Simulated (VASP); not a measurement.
Wanted: the native input for a VASP 6.6.1 run.

```
Task                   : relaxation of cell and atoms
Functional             : PBE
Potentials or basis    : VASP PAW PBE potentials, release 64 (Er_3, Br), 4f in core
Cutoff                 : 500 eV
k mesh                 : 5 × 5 × 5
Occupations            : gaussian, width 0.2 eV
Spin                   : no spin polarisation
Dipole correction      : no
Further INCAR settings : ALGO = Normal; EDIFF = 1e-07; IBRION = 2; EDIFFG = -0.08; NSW = 36; ISIF = 3
```

The structure of Er4Br lies in POSCAR:

```
Er4Br
1.0
   -2.4057702400      2.4057702400      6.4050625400
    2.4057702400     -2.4057702400      6.4050625400
    2.4057702400      2.4057702400     -6.4050625400
Er Br
4 1
Direct
    0.6120349200      0.6120349200      0.0000000000
    0.7500000000      0.2500000000      0.5000000000
    0.2500000000      0.7500000000      0.5000000000
    0.3879650800      0.3879650800      0.0000000000
    0.0000000000      0.0000000000      0.0000000000
```

The cell was generated, and may not be a known phase.

The input as run:

INCAR

```
SYSTEM = Er4Br
ALGO = Normal
EDIFF = 1E-7
EDIFFG = -0.08
ENCUT = 500
GGA = PE
GGA_COMPAT = .False.
IBRION = 2
ISIF = 3
ISMEAR = 0
LASPH = .True.
LCHARG = .False.
LMAXMIX = 6
LREAL = .False.
LWAVE = .False.
NELM = 200
NELMIN = 4
NSW = 36
PREC = Accurate
SIGMA = 0.2
```

KPOINTS

```
k-points
0
Gamma
  5 5 5
  0 0 0
```

Potentials or basis: VASP PAW PBE potentials, release 64 (Er_3, Br), 4f in core.

Launch:

```bash
$ cat potpaw_PBE.64/Er_3/POTCAR potpaw_PBE.64/Br/POTCAR > POTCAR
$ mpirun -np 1 vasp_std > vasp.out
```

Results of the run:

```json
{
 "Relaxed volume": "32.69 Å³/atom",
 "Relaxed cell": "a = 9.759 Å, b = 9.759 Å, c = 9.759 Å, α = 155.19°, β = 155.19°, γ = 35.37°",
 "Space group after relaxing (to 0.1 Å)": "I4/mmm (No. 139)",
 "Energy gained by relaxing": "766.1 meV/atom",
 "Ionic steps": "12",
 "Pressure after relaxing": "0.0 GPa",
 "Largest force after relaxing": "0.052 eV/Å",
 "Band gap on the k mesh": "zero (an odd number of electrons rules out a gap without spin polarisation)"
}
```

Caveat: the highest band is partly filled, so the run has too few bands; a cell axis changed by over 15 % at a fixed basis, so the end point is rough; spin-orbit coupling is left out, which moves the levels of the heavy elements; the 4f electrons are frozen in the core, so they carry no moment and show no levels; the run has no spin polarisation; the relaxation stopped at a loose force limit of 0.08 eV/Å, so its end isn't a converged minimum.

Wall time 59 min on 1 thread of Intel(R) Xeon(R) Platinum 8259CL CPU @ 2.50GHz (Skylake/Cascade Lake), on a shared host, peak memory 0.48 GiB.
